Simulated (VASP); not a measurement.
# Al2O3 (P-3m1) in VASP: single point with LDA

Aim: the single point of Al2O3 with LDA.

Program: VASP 6.6.1. These are calculated values, not measurements. Logs are shortened: lines on timing, memory, paths and dates and some standing lists are left out, and cuts for length are marked.

### 1 The cell of the first run

It takes space group P-3m1 (No. 164, trigonal). The conventional cell has a = 2.977 Å, b = 2.977 Å, c = 7.472 Å, α = 90.00°, β = 90.00°, γ = 120.00°. Within 2.2 Å of Al (site symmetry 3m) lie 4 O at 1.66 to 1.82 Å. Within 2.4 Å of O (site symmetry 3m) lie 3 Al at 1.82 Å. O (site symmetry -3m) has 2 Al at 1.66 Å within 2.2 Å.

### 2 Single point, LDA

The input, INCAR:

```
SYSTEM = Al2O3
PREC = Accurate
ENCUT = 600
EDIFF = 1E-6
ISMEAR = 0
SIGMA = 0.01
LREAL = .False.
LASPH = .True.
NELM = 120
ALGO = Normal
ISIF = 2
LWAVE = .False.
LCHARG = .True.
GGA = CA
LELF = .True.
LVHAR = .True.
NBANDS = 20
GGA_COMPAT = .False.
```

The input, KPOINTS:

```
regular mesh
0
Gamma
  7 7 3
  0 0 0
```

The input, POSCAR:

```
Al2O3
1.0
    2.9766982440      0.0000000000      0.0000000000
   -1.4883491220      2.5779018868      0.0000000000
    0.0000000000      0.0000000000      7.4722674507
Al O
2 3
Direct
    0.0000000000      0.0000000000      0.2779500000
    0.0000000000      0.0000000000      0.7220500000
    0.3333333333      0.6666666667      0.1994500000
    0.6666666667      0.3333333333      0.8005500000
    0.0000000000      0.0000000000      0.5000000000
```

Potentials or basis: VASP PAW LDA potentials, release 64 (Al, O).

The run is started by

```
$ cat potpaw_LDA.64/Al/POTCAR potpaw_LDA.64/O/POTCAR > POTCAR
$ mpirun -np 1 vasp_std > vasp.out
```

OUTCAR:

```text
SYSTEM = Al2O3
   PREC = Accurate
   ENCUT = 600
   EDIFF = 1E-6
   ISMEAR = 0
   LREAL = .False.
   LASPH = .True.
   NELM = 120
   ISIF = 2
   GGA = CA

 ion  position               nearest neighbor table
   1  0.000  0.000  0.278-   5 1.66   3 1.82   3 1.82   3 1.82   2 3.32
   2  0.000  0.000  0.722-   5 1.66   4 1.82   4 1.82   4 1.82   1 3.32
   3  0.333  0.667  0.199-   1 1.82   1 1.82   1 1.82
   4  0.667  0.333  0.801-   2 1.82   2 1.82   2 1.82
   5  0.000  0.000  0.500-   1 1.66   2 1.66

  LATTYP: Found a hexagonal cell.
 ALAT       =     2.9766982440
 C/A-ratio  =     2.5102535891

  Lattice vectors:

 A1 = (   2.9766982440,   0.0000000000,   0.0000000000)
 A2 = (  -1.4883491220,   2.5779018868,   0.0000000000)
 A3 = (   0.0000000000,   0.0000000000,   7.4722674507)

Analysis of symmetry for initial positions (statically):
=====================================================================
 Subroutine PRICEL returns:
 Original cell was already a primitive cell.

 Routine SETGRP: Setting up the symmetry group for a
 hexagonal supercell.

 Subroutine GETGRP returns: Found 12 space group operations
 (whereof 12 operations were pure point group operations)
 out of a pool of 24 trial point group operations.

The static configuration has the point symmetry D_3d.

Analysis of symmetry for dynamics (positions and initial velocities):
=====================================================================
 Subroutine PRICEL returns:
 Original cell was already a primitive cell.

 Routine SETGRP: Setting up the symmetry group for a
 hexagonal supercell.

 Subroutine GETGRP returns: Found 12 space group operations
 (whereof 12 operations were pure point group operations)
 out of a pool of 24 trial point group operations.

The dynamic configuration has the point symmetry D_3d.

 Subroutine INISYM returns: Found 12 space group operations
 (whereof 12 operations are pure point group operations),
 and found     1 'primitive' translations

----------------------------------------------------------------------------------------

                                     Primitive cell

  volume of cell :      57.3395

  direct lattice vectors                    reciprocal lattice vectors
     2.976698244  0.000000000  0.000000000     0.335942685  0.193956179  0.000000000
    -1.488349122  2.577901887  0.000000000     0.000000000  0.387912358  0.000000000
     0.000000000  0.000000000  7.472267451     0.000000000  0.000000000  0.133828186

  length of vectors
     2.976698244  2.976703083  7.472267451     0.387912989  0.387912358  0.133828186

  position of ions in fractional coordinates (direct lattice)
     0.000000000  0.000000000  0.277950000
     0.000000000  0.000000000  0.722050000
     0.333333333  0.666666667  0.199450000
     0.666666667  0.333333333  0.800550000
     0.000000000  0.000000000  0.500000000

  ion indices of the primitive-cell ions
   primitive index   ion index
                 1           1
                 2           2
                 3           3
                 4           4
                 5           5

----------------------------------------------------------------------------------------

 KPOINTS: regular mesh

Automatic generation of k-mesh.
 Grid dimensions read from file:
 generate k-points for:    7    7    3

 Generating k-lattice:

  Cartesian coordinates                     Fractional coordinates (reciprocal lattice)
     0.047991812  0.027708026  0.000000000     0.142857143 -0.000000000  0.000000000
     0.000000000  0.055416051  0.000000000     0.000000000  0.142857143  0.000000000
     0.000000000  0.000000000  0.044609395     0.000000000  0.000000000  0.333333333

  Length of vectors
     0.055416141  0.055416051  0.044609395

  Shift w.r.t. Gamma in fractional coordinates (k-lattice)
     0.000000000  0.000000000  0.000000000

 Subroutine IBZKPT returns following result:
 ===========================================

 Found     20 irreducible k-points:

 Following reciprocal coordinates:
            Coordinates               Weight
  0.000000  0.000000  0.000000      1.000000
  0.142857  0.000000  0.000000      6.000000
  0.285714  0.000000  0.000000      6.000000
  0.428571  0.000000  0.000000      6.000000
  0.142857  0.142857  0.000000      6.000000
  0.285714  0.142857  0.000000     12.000000
[... 12 lines left out ...]
  0.428571  0.142857  0.333333     12.000000
  0.285714  0.285714  0.333333     12.000000
   k-points           NKPTS =     20   k-points in BZ     NKDIM =     20   number of bands    NBANDS=     20
   number of dos      NEDOS =    301   number of ions     NIONS =      5
   total plane-waves  NPLWV =  34560
   dimension x,y,z NGX =    24 NGY =   24 NGZ =   60
   dimension x,y,z NGXF=    48 NGYF=   48 NGZF=  120
   ions per type =               2   3
   NGX,Y,Z   is equivalent  to a cutoff of  13.40, 13.40, 13.35 a.u.
   NGXF,Y,Z  is equivalent  to a cutoff of  26.81, 26.81, 26.70 a.u.
 SYSTEM =  Al2O3
   PREC   = accura    normal or accurate (medium, high low for compatibility)
   ISTART =      0    job   : 0-new  1-cont  2-samecut
   ICHARG =      2    charge: 1-file 2-atom 10-const
   ISPIN  =      1    spin polarized calculation?
   LNONCOLLINEAR =      F non collinear calculations
   LSORBIT =      F    spin-orbit coupling
   LASPH  =      T    aspherical Exc in radial PAW
   ENCUT  =  600.0 eV  44.10 Ry    6.64 a.u.   5.95  5.95 14.92*2*pi/ulx,y,z
   NELM   =    120;   NELMIN=  2; NELMDL= -5     # of ELM steps
   EDIFF  = 0.1E-05   stopping-criterion for ELM
   LREAL  =      F    real-space projection
   EDIFFG = 0.1E-04   stopping-criterion for IOM
   NSW    =      0    number of steps for IOM
   IBRION =     -1    ionic relax: 0-MD 1-quasi-New 2-CG
   NFREE  =      0    steps in history (QN), initial steepest desc. (CG)
   ISIF   =      2    stress and relaxation
   ISYM   =      2    0-nonsym 1-usesym 2-fastsym
   POTIM  = 0.5000    time-step for ionic-motion
   TEBEG  =    0.0;   TEEND  =   0.0 temperature during run
   PSTRESS=    0.0 pullay stress
   NELECT =      24.0000    total number of electrons
   NUPDOWN=      -1.0000    fix difference up-down
   EMIN   =  10.00;   EMAX   =-10.00  energy-range for DOS
   EFERMI =   0.00;   METHOD = LEGACY
   ISMEAR =     0;   SIGMA  =   0.01  broadening in eV -4-tet -1-fermi 0-gaus
   EFERMI_NEDOS =   21; number of points for ismear=-14 and -15
   IALGO  =     38    algorithm
   IMIX   =      4    mixing-type and parameters
     AMIX     =   0.40;   BMIX     =  1.00
     AMIX_MAG =   1.60;   BMIX_MAG =  1.00
  volume/ion in A,a.u.               =      11.47        77.39
  Fermi-wavevector in a.u.,A,eV,Ry     =   1.224599  2.314157 20.403891  1.499644
  Thomas-Fermi vector in A             =   2.359668
   LORBIT       =      0    0 simple, 1 ext, 2 COOP (PROOUT), +10 PAW based schemes
   GGA     = CA    functional components
   LHFCALC =     F    Hartree Fock is set to
   AEXX    =    0.0000 exact exchange contribution
   IVDW    =     0    specifies the selected vdW correction
   LEPSILON=     F    determine dielectric tensor
   LRPA    =     F    only Hartree local field effects (RPA)
 non-spin polarized calculation
 Gauss-broadening in eV      SIGMA  =   0.01
  energy-cutoff  :      600.00
  volume of cell :       57.34
 maximum number of plane-waves:      1926
   NGX = 11   NGY = 11   NGZ = 29

 number of electron      23.9999996 magnetization

 Free energy of the ion-electron system (eV)
  ---------------------------------------------------
  ext. energy  EPLUGINS =         0.00000000
  ---------------------------------------------------
  free energy    TOTEN  =       -39.75768069 eV

  energy without entropy =      -39.75768069  energy(sigma->0) =      -39.75768069

 E-fermi :   3.8879     XC(G=0): -10.4156

 val. band max:        3.8275437726   @ k =   0.0000   0.0000   0.0000
 cond. band min:       6.3088093111   @ k =   0.0000   0.0000   0.0000
 fundamental gap:      2.4812655386
 Fermi energy:         3.8878918402

 k-point     1 :       0.0000    0.0000    0.0000
  band No.  band energies     occupation
      1     -15.6962      2.00000
      2     -15.4658      2.00000
      3     -12.8527      2.00000
      4      -2.1460      2.00000
      5      -0.8321      2.00000
      6       0.0605      2.00000
[... 12 lines left out ...]
     19      16.0101      0.00000
     20      16.3699      0.00000

 k-point     2 :       0.1429    0.0000    0.0000
  band No.  band energies     occupation
      1     -15.5237      2.00000
      2     -15.3146      2.00000
      3     -12.7610      2.00000
      4      -2.0980      2.00000
      5      -0.8860      2.00000
      6      -0.5741      2.00000
[... 12 lines left out ...]
     19      16.0148      0.00000
     20      16.4658      0.00000

 k-point     3 :       0.2857    0.0000    0.0000
  band No.  band energies     occupation
      1     -15.0978      2.00000
      2     -14.9519      2.00000
      3     -12.5532      2.00000
      4      -2.6713      2.00000
      5      -2.2329      2.00000
      6      -0.8809      2.00000
[... 12 lines left out ...]
     19      15.9118      0.00000
     20      17.1334      0.00000

 k-point     4 :       0.4286    0.0000    0.0000
  band No.  band energies     occupation
      1     -14.6960      2.00000
      2     -14.6422      2.00000
      3     -12.3897      2.00000
      4      -3.5091      2.00000
      5      -3.2319      2.00000
      6      -0.6908      2.00000
[... 337 lines left out ...]
 k-point    19 :       0.4286    0.1429    0.3333
  band No.  band energies     occupation
      1     -14.5828      2.00000
      2     -14.5562      2.00000
      3     -12.3427      2.00000
      4      -3.5126      2.00000
      5      -3.0908      2.00000
      6      -1.3131      2.00000
[... 12 lines left out ...]
     19      15.1844      0.00000
     20      16.4873      0.00000

 k-point    20 :       0.2857    0.2857    0.3333
  band No.  band energies     occupation
      1     -14.5375      2.00000
      2     -14.5207      2.00000
      3     -12.3185      2.00000
      4      -3.0685      2.00000
      5      -2.7121      2.00000
      6      -2.0555      2.00000
[... 12 lines left out ...]
     19      15.1536      0.00000
     20      15.8335      0.00000

------------------------ aborting loop because EDIFF is reached ----------------------------------------

  FORCE on cell =-STRESS in cart. coord.  units (eV):
  Direction    XX          YY          ZZ          XY          YZ          ZX
  --------------------------------------------------------------------------------------
  -------------------------------------------------------------------------------------
  Total       -0.7297217     -0.7297248      0.1858010      0.0000000     -0.0000000     -0.0000000
  in kB      -20.3898585    -20.3899469      5.1916449      0.0000000     -0.0000000     -0.0000000
  external PRESSURE =     -11.8627202 kB  Pullay stress =       0.0000000 kB

 VOLUME and BASIS-vectors are now :
 -----------------------------------------------------------------------------
  energy-cutoff  :      600.00
  volume of cell :       57.34
      direct lattice vectors                 reciprocal lattice vectors
     2.976698244  0.000000000  0.000000000     0.335942685  0.193956179  0.000000000
    -1.488349122  2.577901887  0.000000000     0.000000000  0.387912358  0.000000000
     0.000000000  0.000000000  7.472267451     0.000000000  0.000000000  0.133828186

 POSITION                                       TOTAL-FORCE (eV/Angst)
 -----------------------------------------------------------------------------------
      0.00000      0.00000      2.07692        -0.000000      0.000000     -0.285185
      0.00000      0.00000      5.39535        -0.000000     -0.000000      0.285185
     -0.00000      1.71860      1.49034        -0.000000      0.000000      0.097565
      1.48835      0.85930      5.98192         0.000000     -0.000000     -0.097565
      0.00000      0.00000      3.73613        -0.000000      0.000000     -0.000000
 -----------------------------------------------------------------------------------
    total drift:                                0.000000     -0.000000      0.000000

  FREE ENERGIE OF THE ION-ELECTRON SYSTEM (eV)
  ---------------------------------------------------
  free  energy   TOTEN  =       -39.7576806930 eV

  energy  without entropy=      -39.7576806930  energy(sigma->0) =      -39.75768069
```

Wall time 24 s (1 thread of Intel Xeon (Emerald Rapids), shared host); peak memory 0.16 GiB.

Results:

```yaml
Free_energy: -39.7577 eV
Pressure: -1.2 GPa
Largest_force: 0.285 eV/Å
Band_gap_on_the_k_mesh: 2.48 eV
```

Forces on the atoms (eV/Å):
```
Al   0.000  0.000 -0.285
Al   0.000  0.000  0.285
O    0.000  0.000  0.098
O    0.000  0.000 -0.098
O    0.000  0.000  0.000
```
